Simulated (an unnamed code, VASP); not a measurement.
One calculation of Ti, two programs

Contents of INCAR:

```
ALGO = Normal ; EDIFF = 1E-7
ENCUT = 520 ; GGA = PE
ISIF = 2 ; ISMEAR = -1
ISPIN = 2 ; LASPH = True
LCHARG = False ; LMAXMIX = 4
LORBIT = 11 ; LREAL = False
LWAVE = False ; MAGMOM = 1 1
NBANDS = 23 ; NELM = 150
PREC = Accurate ; SIGMA = 0.05
```

KPOINTS

```
k-points
0
Gamma
  20 20 11
```

The input POSCAR:

```
Ti
1.0
    2.9775656770      0.0000000000      0.0000000000
   -1.4887828385      2.5786475177      0.0000000000
    0.0000000000      0.0000000000      4.7128290716
Ti
2
Direct
    0.3333333333      0.6666666667      0.2500000000
    0.6666666667      0.3333333333      0.7500000000
```

Input for the unnamed code:

```yaml
crystal:
  lattice:
    - [2.977565677, 0.0, 0.0]
    - [-1.4887828385, 2.5786475177, 0.0]
    - [0.0, 0.0, 4.7128290716]
  atoms:
    - { symbol: Ti, position: [0.3333333333, 0.6666666667, 0.25], spin: 1.0 }
    - { symbol: Ti, position: [0.6666666667, 0.3333333333, 0.75], spin: 1.0 }
hamiltonian:
  xc: pbe
  pseudopotentials:
    kind: paw
    paw:
      Ti: "pseudopotentials/Ti.paw"
basis:
  ecutwfc: 420
  fft_grid_basis: typed
kpoints:
  mp_grid: { grid: [20, 20, 11], shift: [0, 0, 0] }
magnetization:
  spin_polarized: true
scf:
  occupations: { method: fermi_dirac, width: 0.05 }
output:
  stress: true
```

Alike in both runs: task single point; functional PBE; k mesh 20 × 20 × 11; occupations fermi-dirac, width 0.05 eV; collinear spin.

|  | VASP | unnamed code |
| --- | --- | --- |
| version | VASP 6.6.1 | unnamed code |
| potentials or method | VASP PAW PBE potentials, release 64 (Ti_sv) | plane waves (420 eV) with PAW, scalar-relativistic |
| plane-wave cutoff (eV) | 520 | 420 |
| valence electrons in the cell | 24 | 24 |

The unnamed code gave:

- pressure (GPa): -4.1
- net moment per atom (μB): 0.00

Question: Estimate VASP's values.

Answer: Pressure (GPa): -4.3; net moment per atom (μB): 0.00.

The unnamed code's warnings: seeded moment not kept.
